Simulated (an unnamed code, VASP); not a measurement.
Two plane-wave programs on HgTe

Contents of INCAR:

```
PREC = Accurate
ENCUT = 520
EDIFF = 1E-6
ISMEAR = 0
SIGMA = 0.15
LREAL = False
LASPH = True
NELM = 80
ALGO = Normal
ISIF = 2
LWAVE = False
LCHARG = False
GGA = PE
NBANDS = 26
```

KPOINTS

```
regular mesh
0
Gamma
  10 10 8
```

The input POSCAR:

```
HgTe
1.0
    2.9664296394     -3.4783879297     -0.0444964446
    2.9664296394      3.4783879297     -0.0444964446
   -0.0881726526      0.0000000000      5.8781768394
Hg Te
2 2
Direct
    0.3319444959      0.6680555041      0.7500000000
    0.6680555041      0.3319444959      0.2500000000
    0.7707545029      0.2292454971      0.7500000000
    0.2292454971      0.7707545029      0.2500000000
```

Input for the unnamed code:

```yaml
crystal:
  lattice:
    - [2.9664296394, -3.4783879297, -0.0444964446]
    - [2.9664296394, 3.4783879297, -0.0444964446]
    - [-0.0881726526, 0.0, 5.8781768394]
  atoms:
    - { symbol: Hg, position: [0.3319444959, 0.6680555041, 0.75] }
    - { symbol: Hg, position: [0.6680555041, 0.3319444959, 0.25] }
    - { symbol: Te, position: [0.7707545029, 0.2292454971, 0.75] }
    - { symbol: Te, position: [0.2292454971, 0.7707545029, 0.25] }
basis:
  ecutwfc: 420
kpoints:
  mp_grid: { grid: [10, 10, 8] }
hamiltonian:
  xc: pbe
scf:
  occupations: { method: gaussian, width: 0.15 }
output:
  forces: true
  stress: true
  eigenvalues: true
```

Change from the starting cell: strain -0.0300 x Voigt [0, 0, 0, 0, 1, 0], atoms carried along.

Alike in both runs: task single point; functional PBE; k mesh 10 × 10 × 8; occupations gaussian, width 0.15 eV; no spin polarisation.

|  | VASP | unnamed code |
| --- | --- | --- |
| version | VASP 6.6.1 | unnamed code |
| potentials or method | VASP PAW PBE potentials, release 64 (Hg, Te), cutoff 520 eV | scalar-relativistic, plane waves, PAW |
| valence electrons in the cell | 36 | 72 |

The unnamed code gave:

```
gap on the k mesh at the Fermi level (eV)                     : none
pressure (GPa)                                                : 0.0
traceless stress, the component that is largest in VASP (GPa) : 0.43
rms of the force components (eV/Å)                            : 0.001
```

Task: What did VASP give for the same quantities?

Result: gap on the k mesh at the Fermi level (eV): none; pressure (GPa): 0.1; traceless stress, the component that is largest in VASP (GPa): 0.42; rms of the force components (eV/Å): 0.003.

Atom by atom the forces differ by 0.004 eV/Å (rms over components). A gap of «none» marks a metal or a gap that the smearing closes. The functional is the same, so the differences come from potentials, cutoffs and numerics. VASP's potentials hold 36 valence electrons a cell and the unnamed code's 72, so a difference there can come from the potentials and not from the codes.

Spin-orbit coupling is off throughout.

Cost of the runs:

|  | unnamed code | VASP |
| --- | --- | --- |
| wall time | 19 s | not given |
| run on | 1 thread | 1 core |
| processor | AMD EPYC 9R45 (Zen 5) | Intel Xeon 8259CL |
| launch command | `dft run input.yaml --threads 1 --pin off --max-ram 2560MiB --backend cpu --events-out ev --progress --plain --runs-dir out` | `mpirun -np 1 vasp_std > vasp.out` |

Each run was timed once on a shared host, so it is rough. A run may also have computed things that aren't shown. The unnamed code was a development build. These times show the scale of the cost.
